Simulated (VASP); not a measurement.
A run of VASP 6.6.1 is set up as follows.

POSCAR

```
CsH
1.0
    5.3498217382      0.0000000000      0.0000000000
   -2.6749108691      4.6330815310      0.0000000000
    0.0000000000      0.0000000000      6.4062056747
Cs H
2 2
Direct
    0.3333333333      0.6666666667     -0.0624858665
    0.6666666667      0.3333333333      0.4375141335
    0.3333333333      0.6666666667      0.4374858665
    0.6666666667      0.3333333333      0.9374858665
```

File INCAR.step1:

```
PREC = Accurate ; ENCUT = 600
ISMEAR = -1 ; SIGMA = 0.02
LREAL = False ; LASPH = True
NELM = 100 ; GGA = PE
ALGO = Normal ; EDIFF = 1E-4
LWAVE = True ; LCHARG = False
```

The input INCAR.step2:

```
PREC = Accurate ; ENCUT = 600
EDIFF = 1E-6 ; ISMEAR = -1
SIGMA = 0.02 ; LREAL = False
LASPH = True ; NELM = 100
ALGO = Normal ; ISIF = 3
LWAVE = False ; LCHARG = False
METAGGA = R2SCAN ; LMIXTAU = True
IBRION = 2 ; NSW = 80
EDIFFG = -0.005 ; ISTART = 1
```

File KPOINTS:

```
regular mesh
0
Gamma
  6 6 4
```

Potentials or basis: VASP PAW PBE potentials, release 64 (Cs_sv, H).

The run is started by

```sh
$ cat potpaw_PBE.64/Cs_sv/POTCAR potpaw_PBE.64/H/POTCAR > POTCAR
$ cp INCAR.step1 INCAR
$ mpirun -np 1 vasp_std > vasp.out
$ cp INCAR.step2 INCAR
$ mpirun -np 1 vasp_std > vasp.out
```

Q: Predict the relaxed volume.

A: 39.35 Å³/atom.

Q: Estimate the space group after relaxing (to 0.05 Å).

A: P6_3/mmc (No. 194).

Step by step:
```csv
step,energy change (eV),largest force (eV/Å),pressure (GPa),volume (Å³)
1,0.0000,0.0001,-0.06,158.79
2,-0.0002,0.0000,-0.04,158.44
3,-0.0004,0.0000,-0.03,158.02
4,-0.0005,0.0000,0.02,157.18
5,-0.0005,0.0000,0.01,157.41
```

Caveat: the PAW data sets were made with another functional, which shifts forces and pressure a little.

Timing: the r2SCAN cell relaxation behind this (4 atoms in its input) needed 8.1 min (wall time) on one MPI rank of Intel Xeon Platinum 8559C (Emerald Rapids). The host was shared with other jobs, which can slow a run.
